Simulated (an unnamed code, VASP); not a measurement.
One calculation of PbS, two programs

File POSCAR:

```
PbS
1.0
    4.1234513027      0.0000000000      0.0000000000
   -2.0617256514      3.5710135794      0.0000000000
    0.0000000000      0.0000000000      7.3337316350
Pb S
2 2
Direct
    0.0000000000      0.0000000000      0.0000000000
    0.0000000000      0.0000000000      0.5000000000
    0.3333333333      0.6666666667      0.2500000000
    0.6666666667      0.3333333333      0.7500000000
```

INCAR.step1

```
PREC = Accurate
ENCUT = 520
EDIFF = 1E-5
ISMEAR = -1
SIGMA = 0.02
LREAL = False
LASPH = True
NELM = 60
ALGO = Normal
ISIF = 2
LWAVE = True
LCHARG = False
GGA = PE
NBANDS = 28
KPAR = 2
```

INCAR.step2

```
PREC = Accurate
ENCUT = 520
EDIFF = 1E-7
ISMEAR = -1
SIGMA = 0.02
LREAL = False
LASPH = True
NELM = 60
ALGO = Normal
ISIF = 2
LWAVE = False
LCHARG = False
GGA = PE
LHFCALC = True
HFSCREEN = 0.2079
PRECFOCK = Normal
ISTART = 1
NBANDS = 28
KPAR = 2
```

The input KPOINTS:

```
regular mesh
0
Gamma
  6 6 2
```

Input for the unnamed code:

```yaml
crystal:
  lattice:
    - [4.1234513027, 0.0, 0.0]
    - [-2.0617256514, 3.5710135794, 0.0]
    - [0.0, 0.0, 7.333731635]
  atoms:
    - { symbol: Pb, position: [0.0, 0.0, 0.0] }
    - { symbol: Pb, position: [0.0, 0.0, 0.5] }
    - { symbol: S, position: [0.3333333333, 0.6666666667, 0.25] }
    - { symbol: S, position: [0.6666666667, 0.3333333333, 0.75] }
kpoints:
  mp_grid: { grid: [6, 6, 2] }
hamiltonian:
  xc: hse06
scf:
  occupations: { method: fermi_dirac, width: 0.02 }
  n_extra_bands: 5
output:
  forces: true
  stress: true
  eigenvalues: true
```

Alike in both runs: task single point; functional HSE06; k mesh 6 × 6 × 2; occupations fermi-dirac, width 0.02 eV; no spin polarisation.

```csv
,VASP,unnamed code
version,VASP 6.6.1,unnamed code
potentials or method,"VASP PAW PBE potentials, release 64 (Pb_d, S)","plane waves, PAW"
plane-wave cutoff (eV),520,420
valence electrons in the cell,40,40
```

|  | VASP | unnamed code | unnamed code less VASP |
| --- | --- | --- | --- |
| pressure (GPa) | -0.2 | -0.1 | +0.08 |
| traceless stress, the component that is largest in VASP (GPa) | -0.25 | -0.25 | +0.004 |

The functional is the same, so the differences come from potentials, cutoffs and numerics. The unnamed code's warnings: stress exchange threshold loose, stress scf threshold loose.

The k mesh is coarse, so the values compare programs but aren't converged. Neither program's run includes spin-orbit coupling.

Run times:

- unnamed code: 13 s of wall time on 4 threads (processor not recorded), started by `dft run input.yaml --threads 4 --pin off --max-ram 3686MiB --backend cpu --events-out ev --progress --plain --runs-dir out`.

Each run was timed once on a host shared with other jobs, which can slow it. A run may also have computed things that aren't shown. The unnamed code was a development build.
